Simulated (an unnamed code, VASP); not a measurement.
CsCl in VASP and in the unnamed code

POSCAR

```
CsCl
1.0
    4.0840167900      0.0000000000      0.0000000000
    0.0000000000      4.0840167900      0.0000000000
    0.0000000000      0.0000000000      4.0840167900
Cs Cl
1 1
Direct
    0.0000000000      0.0000000000      0.0000000000
    0.5000000000      0.5000000000      0.5000000000
```

Contents of INCAR.step1:

```
PREC = Accurate
ENCUT = 500
ISMEAR = -1
SIGMA = 0.02
LREAL = F
LASPH = T
NELM = 120
GGA = PE
ALGO = Normal
EDIFF = 1E-5
LWAVE = T
LCHARG = F
GGA_COMPAT = F
IBRION = 2
EDIFFG = -0.01
NELMIN = 4
NSW = 100
```

INCAR.step2

```
PREC = Accurate
ENCUT = 500
EDIFF = 1E-7
ISMEAR = -1
SIGMA = 0.02
LREAL = F
LASPH = T
NELM = 120
ALGO = Normal
ISIF = 2
LWAVE = F
LCHARG = F
METAGGA = R2SCAN
LMIXTAU = T
IBRION = 2
NSW = 50
EDIFFG = -0.01
ISTART = 1
GGA_COMPAT = F
NELMIN = 4
```

The input KPOINTS:

```
Automatic mesh
0
Gamma
  8 8 8
```

Input for the unnamed code:

```yaml
crystal:
  lattice:
    - [4.08401679, 0.0, 0.0]
    - [0.0, 4.08401679, 0.0]
    - [0.0, 0.0, 4.08401679]
  atoms:
    - { symbol: Cs, position: [0.0, 0.0, 0.0] }
    - { symbol: Cl, position: [0.5, 0.5, 0.5] }
  symmetry: { tolerance: 0.0003 }
hamiltonian:
  xc: r2scan
  pseudopotentials: { kind: paw, paw: { folder: soft_1 } }
basis:
  ecutwfc: 500
magnetization:
  spin_polarized: false
scf:
  occupations: { method: fermi_dirac, width: 0.02 }
kpoints:
  mp_grid: { grid: [8, 8, 8], shift: [0, 0, 0] }
  band_path:
    path:
      - [0.0, 0.0, 0.0]
      - [0.0, 0.5, 0.0]
      - [0.5, 0.5, 0.0]
      - [0.0, 0.0, 0.0]
      - [0.5, 0.5, 0.5]
      - [0.0, 0.5, 0.0]
      - [0.5, 0.5, 0.5]
      - [0.5, 0.5, 0.0]
    npoints: 10
output:
  forces: true
  stress: true
  eigenvalues: true
  write_potential: true
  elf: true
  volumetric_format: npy
  dos: { e_range: [-12, 8], de: 0.05 }
relax:
  max_steps: 30
```

Alike in both runs: task relaxation of the atoms; functional r2SCAN; k mesh 8 × 8 × 8; occupations fermi-dirac, width 0.02 eV; no spin polarisation.

|  | VASP | unnamed code |
| --- | --- | --- |
| version | VASP 6.6.1 | unnamed code |
| potentials or method | VASP PAW PBE potentials, release 64 (Cs_sv, Cl) | PAW plane waves |
| plane-wave cutoff (eV) | 500 | 500 |
| valence electrons in the cell | 16 | 16 |

```tsv
	VASP	unnamed code	unnamed code less VASP
gap on the k mesh at the Fermi level, each at its own relaxed structure (eV)	5.87	5.87	+0.005
```

VASP's potentials were made for PBE, not for r2SCAN. The unnamed code's warnings: stress scf threshold loose.

Spin-orbit coupling is off throughout. Noted on VASP's run: the relaxation stopped at its first step, so nothing moved.

Cost of the runs:

|  | VASP | unnamed code |
| --- | --- | --- |
| wall time | not given | 4.5 s |
| run on | 1 core | 2 threads |
| processor | AMD EPYC 9R45 (Zen 5) | Intel Xeon Platinum 8488C (Sapphire Rapids) |
| launch command | `mpirun -np 1 vasp_std > vasp.out` | `dft run input.yaml --threads 2 --pin off --max-ram 5632MiB --backend cpu --events-out ev --progress --plain --runs-dir out` |

Each time is that of a single run on a host shared with other jobs, which can slow it. The unnamed code's time covers its whole relaxation. The unnamed code was a development build.
